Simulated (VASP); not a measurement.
# MgS (F-43m) in VASP: single point with r2SCAN

Aim: the single point of MgS with r2SCAN.

Program: VASP 6.6.1. These are calculated values, not measurements. Logs are shortened: lines on timing, memory, paths and dates and some standing lists are left out, and cuts for length are marked.

## Step 1: The cell of the first run

The structure is cubic, space group F-43m (No. 216). Conventional cell: a = 5.652 Å, b = 5.652 Å, c = 5.652 Å, α = 90.00°, β = 90.00°, γ = 90.00°. Within 3.2 Å of Mg (site symmetry -43m) lie 4 S at 2.45 Å. S (site symmetry -43m) has 4 Mg at 2.45 Å within 3.2 Å.

## Step 2: Single point, r2SCAN

POSCAR reads:

```
MgS
1.0
    0.0000000000      2.8257734648      2.8257734648
    2.8257734648      0.0000000000      2.8257734648
    2.8257734648      2.8257734648      0.0000000000
Mg S
1 1
Direct
    0.0000000000      0.0000000000      0.0000000000
    0.2500000000      0.2500000000      0.2500000000
```

INCAR.step1 reads:

```
  ALGO = Normal
  EDIFF = 1E-5
  ENCUT = 660
  GGA = PE
  GGA_COMPAT = F
  ISMEAR = 0
  LASPH = T
  LCHARG = F
  LREAL = F
  LWAVE = T
  NBANDS = 11
  NELM = 120
  PREC = Accurate
  SIGMA = 0.02
```

INCAR.step2 reads:

```
  ALGO = Normal
  EDIFF = 1E-6
  ENCUT = 660
  GGA_COMPAT = F
  ISIF = 2
  ISMEAR = 0
  ISTART = 1
  LASPH = T
  LCHARG = F
  LMIXTAU = T
  LREAL = F
  LWAVE = F
  METAGGA = R2SCAN
  NBANDS = 11
  NELM = 120
  PREC = Accurate
  SIGMA = 0.02
```

KPOINTS reads:

```
k-points
0
Gamma
  8 8 8
```

Potentials or basis: VASP PAW PBE potentials, release 64 (Mg, S).

The run is started by

```console
$ cat potpaw_PBE.64/Mg/POTCAR potpaw_PBE.64/S/POTCAR > POTCAR
$ cp INCAR.step1 INCAR
$ mpirun -np 1 vasp_std > vasp.out
$ cp INCAR.step2 INCAR
$ mpirun -np 1 vasp_std > vasp.out
```

OUTCAR:

```text
EDIFF = 1E-6
   ENCUT = 660
   ISIF = 2
   ISMEAR = 0
   ISTART = 1
   LASPH = T
   LREAL = F
   METAGGA = R2SCAN
   NELM = 120
   PREC = Accurate

 ion  position               nearest neighbor table
   1  0.000  0.000  0.000-   2 2.45   2 2.45   2 2.45   2 2.45
   2  0.250  0.250  0.250-   1 2.45   1 2.45   1 2.45   1 2.45

  LATTYP: Found a face centered cubic cell.
 ALAT       =     5.6515469296

  Lattice vectors:

 A1 = (   0.0000000000,   2.8257734648,   2.8257734648)
 A2 = (   2.8257734648,   0.0000000000,   2.8257734648)
 A3 = (   2.8257734648,   2.8257734648,   0.0000000000)

Analysis of symmetry for initial positions (statically):
=====================================================================
 Subroutine PRICEL returns:
 Original cell was already a primitive cell.

 Routine SETGRP: Setting up the symmetry group for a
 face centered cubic supercell.

 Subroutine GETGRP returns: Found 24 space group operations
 (whereof 24 operations were pure point group operations)
 out of a pool of 48 trial point group operations.

The static configuration has the point symmetry T_d .

Analysis of symmetry for dynamics (positions and initial velocities):
=====================================================================
 Subroutine PRICEL returns:
 Original cell was already a primitive cell.

 Routine SETGRP: Setting up the symmetry group for a
 face centered cubic supercell.

 Subroutine GETGRP returns: Found 24 space group operations
 (whereof 24 operations were pure point group operations)
 out of a pool of 48 trial point group operations.

The dynamic configuration has the point symmetry T_d .

 Subroutine INISYM returns: Found 24 space group operations
 (whereof 24 operations are pure point group operations),
 and found     1 'primitive' translations

----------------------------------------------------------------------------------------

                                     Primitive cell

  volume of cell :      45.1276

  direct lattice vectors                    reciprocal lattice vectors
     0.000000000  2.825773465  2.825773465    -0.176942705  0.176942705  0.176942705
     2.825773465  0.000000000  2.825773465     0.176942705 -0.176942705  0.176942705
     2.825773465  2.825773465  0.000000000     0.176942705  0.176942705 -0.176942705

  length of vectors
     3.996247158  3.996247158  3.996247158     0.306473755  0.306473755  0.306473755

  position of ions in fractional coordinates (direct lattice)
     0.000000000  0.000000000  0.000000000
     0.250000000  0.250000000  0.250000000

  ion indices of the primitive-cell ions
   primitive index   ion index
                 1           1
                 2           2

----------------------------------------------------------------------------------------

 KPOINTS: k-points

Automatic generation of k-mesh.
 Grid dimensions read from file:
 generate k-points for:    8    8    8

 Generating k-lattice:

  Cartesian coordinates                     Fractional coordinates (reciprocal lattice)
    -0.022117838  0.022117838  0.022117838     0.125000000  0.000000000  0.000000000
     0.022117838 -0.022117838  0.022117838     0.000000000  0.125000000  0.000000000
     0.022117838  0.022117838 -0.022117838     0.000000000  0.000000000  0.125000000

  Length of vectors
     0.038309219  0.038309219  0.038309219

  Shift w.r.t. Gamma in fractional coordinates (k-lattice)
     0.000000000  0.000000000  0.000000000

 Subroutine IBZKPT returns following result:
 ===========================================

 Found     29 irreducible k-points:

 Following reciprocal coordinates:
            Coordinates               Weight
  0.000000  0.000000  0.000000      1.000000
  0.125000  0.000000  0.000000      8.000000
  0.250000  0.000000  0.000000      8.000000
  0.375000  0.000000  0.000000      8.000000
  0.500000  0.000000  0.000000      4.000000
  0.125000  0.125000  0.000000      6.000000
[... 16 lines left out ...]
  0.500000  0.250000  0.125000     48.000000
 -0.375000  0.250000  0.125000     24.000000
 [... further k-points ...]
   k-points           NKPTS =     29   k-points in BZ     NKDIM =     29   number of bands    NBANDS=     11
   number of dos      NEDOS =    301   number of ions     NIONS =      2
   total plane-waves  NPLWV =  46656
   dimension x,y,z NGX =    36 NGY =   36 NGZ =   36
   dimension x,y,z NGXF=    72 NGYF=   72 NGZF=   72
   ions per type =               1   1
   NGX,Y,Z   is equivalent  to a cutoff of  14.98, 14.98, 14.98 a.u.
   NGXF,Y,Z  is equivalent  to a cutoff of  29.95, 29.95, 29.95 a.u.
 SYSTEM =  unknown system
   PREC   = accura    normal or accurate (medium, high low for compatibility)
   ISTART =      1    job   : 0-new  1-cont  2-samecut
   ICHARG =      0    charge: 1-file 2-atom 10-const
   ISPIN  =      1    spin polarized calculation?
   LNONCOLLINEAR =      F non collinear calculations
   LSORBIT =      F    spin-orbit coupling
   LASPH  =      T    aspherical Exc in radial PAW
   ENCUT  =  660.0 eV  48.51 Ry    6.96 a.u.   8.37  8.37  8.37*2*pi/ulx,y,z
   NELM   =    120;   NELMIN=  2; NELMDL=  0     # of ELM steps
   EDIFF  = 0.1E-05   stopping-criterion for ELM
   LREAL  =      F    real-space projection
   EDIFFG = 0.1E-04   stopping-criterion for IOM
   NSW    =      0    number of steps for IOM
   IBRION =     -1    ionic relax: 0-MD 1-quasi-New 2-CG
   NFREE  =      0    steps in history (QN), initial steepest desc. (CG)
   ISIF   =      2    stress and relaxation
   ISYM   =      2    0-nonsym 1-usesym 2-fastsym
   POTIM  = 0.5000    time-step for ionic-motion
   TEBEG  =    0.0;   TEEND  =   0.0 temperature during run
   PSTRESS=    0.0 pullay stress
   NELECT =       8.0000    total number of electrons
   NUPDOWN=      -1.0000    fix difference up-down
   EMIN   =  10.00;   EMAX   =-10.00  energy-range for DOS
   EFERMI =   0.00;   METHOD = LEGACY
   ISMEAR =     0;   SIGMA  =   0.02  broadening in eV -4-tet -1-fermi 0-gaus
   EFERMI_NEDOS =   21; number of points for ismear=-14 and -15
   IALGO  =     38    algorithm
   IMIX   =      4    mixing-type and parameters
     AMIX     =   0.40;   BMIX     =  1.00
     AMIX_MAG =   1.60;   BMIX_MAG =  1.00
  volume/ion in A,a.u.               =      22.56       152.27
  Fermi-wavevector in a.u.,A,eV,Ry     =   0.919653  1.737893 11.507294  0.845762
  Thomas-Fermi vector in A             =   2.044871
   LORBIT       =      0    0 simple, 1 ext, 2 COOP (PROOUT), +10 PAW based schemes
   METAGGA = R2SCAN    functional components
   LHFCALC =     F    Hartree Fock is set to
   AEXX    =    0.0000 exact exchange contribution
   IVDW    =     0    specifies the selected vdW correction
   LEPSILON=     F    determine dielectric tensor
   LRPA    =     F    only Hartree local field effects (RPA)
 non-spin polarized calculation
 Gauss-broadening in eV      SIGMA  =   0.02
  energy-cutoff  :      660.00
  volume of cell :       45.13
 maximum number of plane-waves:      1807
 NGX is ok and might be reduce to    36

 number of electron       8.0000000 magnetization

 Free energy of the ion-electron system (eV)
  ---------------------------------------------------
  ext. energy  EPLUGINS =         0.00000000
  ---------------------------------------------------
  free energy    TOTEN  =       -15.45151676 eV

  energy without entropy =      -15.45151676  energy(sigma->0) =      -15.45151676

 E-fermi :   0.9054     XC(G=0):  -8.7977

 val. band max:        0.8021787106   @ k =   0.0000   0.0000   0.0000
 cond. band min:       4.9607210879   @ k =   0.0000   0.0000   0.0000
 fundamental gap:      4.1585423774
 Fermi energy:         0.9053862041

 k-point     1 :       0.0000    0.0000    0.0000
  band No.  band energies     occupation
      1     -10.9551      2.00000
      2       0.8022      2.00000
      3       0.8022      2.00000
      4       0.8022      2.00000
      5       4.9607      0.00000
      6       9.4104      0.00000
      7       9.4104      0.00000
      8       9.4104      0.00000
      9      12.2692      0.00000
     10      12.2692      0.00000
     11      15.5523      0.00000

 k-point     2 :       0.1250    0.0000    0.0000
  band No.  band energies     occupation
      1     -10.8646      2.00000
      2       0.1417      2.00000
      3       0.7483      2.00000
      4       0.7483      2.00000
      5       5.6043      0.00000
      6       9.2330      0.00000
      7       9.5954      0.00000
      8       9.5954      0.00000
      9      11.8060      0.00000
     10      11.8060      0.00000
     11      14.7540      0.00000

 k-point     3 :       0.2500    0.0000    0.0000
  band No.  band energies     occupation
      1     -10.6304      2.00000
      2      -1.0453      2.00000
      3       0.6261      2.00000
      4       0.6261      2.00000
      5       6.4682      0.00000
      6       9.2903      0.00000
      7       9.6038      0.00000
      8       9.6038      0.00000
      9      11.8974      0.00000
     10      11.8974      0.00000
     11      13.8648      0.00000

 k-point     4 :       0.3750    0.0000    0.0000
  band No.  band energies     occupation
      1     -10.3691      2.00000
      2      -2.0007      2.00000
      3       0.5137      2.00000
      4       0.5137      2.00000
      5       6.6453      0.00000
      6       9.2056      0.00000
      7       9.2056      0.00000
      8       9.8663      0.00000
      9      13.2691      0.00000
     10      13.2691      0.00000
     11      13.9316      0.00000
[... 239 lines left out ...]
 k-point    22 :       0.3750    0.2500    0.1250
  band No.  band energies     occupation
      1     -10.4492      2.00000
      2      -1.2513      2.00000
      3      -0.0513      2.00000
      4       0.4214      2.00000
      5       7.1226      0.00000
      6       8.4502      0.00000
      7       9.0113      0.00000
      8      10.7183      0.00000
      9      11.2330      0.00000
     10      13.9665      0.00000
     11      16.0750      0.00000

 k-point    23 :       0.5000    0.2500    0.1250
  band No.  band energies     occupation
      1     -10.2322      2.00000
      2      -1.7731      2.00000
      3      -0.4001      2.00000
      4       0.2426      2.00000
      5       7.3426      0.00000
      6       8.2467      0.00000
      7       9.4048      0.00000
      8      10.5307      0.00000
      9      12.4497      0.00000
     10      15.2415      0.00000
     11      15.6532      0.00000

 k-point    24 :      -0.3750    0.2500    0.1250
  band No.  band energies     occupation
      1     -10.1359      2.00000
      2      -1.9995      2.00000
      3      -0.5019      2.00000
      4       0.1457      2.00000
      5       7.3953      0.00000
      6       7.9657      0.00000
      7      10.2915      0.00000
      8      10.3177      0.00000
      9      13.0409      0.00000
     10      14.4945      0.00000
     11      15.8496      0.00000

 [... further k-points ...]

------------------------ aborting loop because EDIFF is reached ----------------------------------------

  FORCE on cell =-STRESS in cart. coord.  units (eV):
  Direction    XX          YY          ZZ          XY          YZ          ZX
  --------------------------------------------------------------------------------------
  -------------------------------------------------------------------------------------
  Total        0.0216548      0.0216548      0.0216548      0.0000000      0.0000000     -0.0000000
  in kB        0.7688149      0.7688149      0.7688149      0.0000000      0.0000000     -0.0000000
  external PRESSURE =       0.7688149 kB  Pullay stress =       0.0000000 kB

 VOLUME and BASIS-vectors are now :
 -----------------------------------------------------------------------------
  energy-cutoff  :      660.00
  volume of cell :       45.13
      direct lattice vectors                 reciprocal lattice vectors
     0.000000000  2.825773465  2.825773465    -0.176942705  0.176942705  0.176942705
     2.825773465  0.000000000  2.825773465     0.176942705 -0.176942705  0.176942705
     2.825773465  2.825773465  0.000000000     0.176942705  0.176942705 -0.176942705

 POSITION                                       TOTAL-FORCE (eV/Angst)
 -----------------------------------------------------------------------------------
      0.00000      0.00000      0.00000         0.000000      0.000000      0.000000
      1.41289      1.41289      1.41289         0.000000     -0.000000     -0.000000
 -----------------------------------------------------------------------------------
    total drift:                               -0.000000     -0.000000      0.000000

  FREE ENERGIE OF THE ION-ELECTRON SYSTEM (eV)
  ---------------------------------------------------
  free  energy   TOTEN  =       -15.4515167645 eV

  energy  without entropy=      -15.4515167645  energy(sigma->0) =      -15.45151676
```

Wall time 85 s (1 thread of Intel Xeon (Emerald Rapids), shared host); peak memory 0.22 GiB.

What came out:

```yaml
Free_energy: -15.4515 eV
Pressure: 0.1 GPa
Band_gap_on_the_k_mesh: 4.16 eV
```

Levels at points of the mesh, in eV from the valence-band top:
```
           k point  band 1  band 2  band 3  band 4  band 5  band 6  band 7  band 8
(0.00, 0.00, 0.00)  -11.76    0.00    0.00    0.00    4.16    8.61    8.61    8.61
(0.50, 0.00, 0.00)  -11.05   -3.17   -0.33   -0.33    5.81    8.22    8.22    9.30
(0.50, 0.50, 0.00)  -10.82   -2.83   -1.06   -1.06    4.32    6.27   12.19   13.32
```

Caveat: the PAW data sets were made with another functional, which shifts forces and pressure a little. A k mesh can miss the band edges.
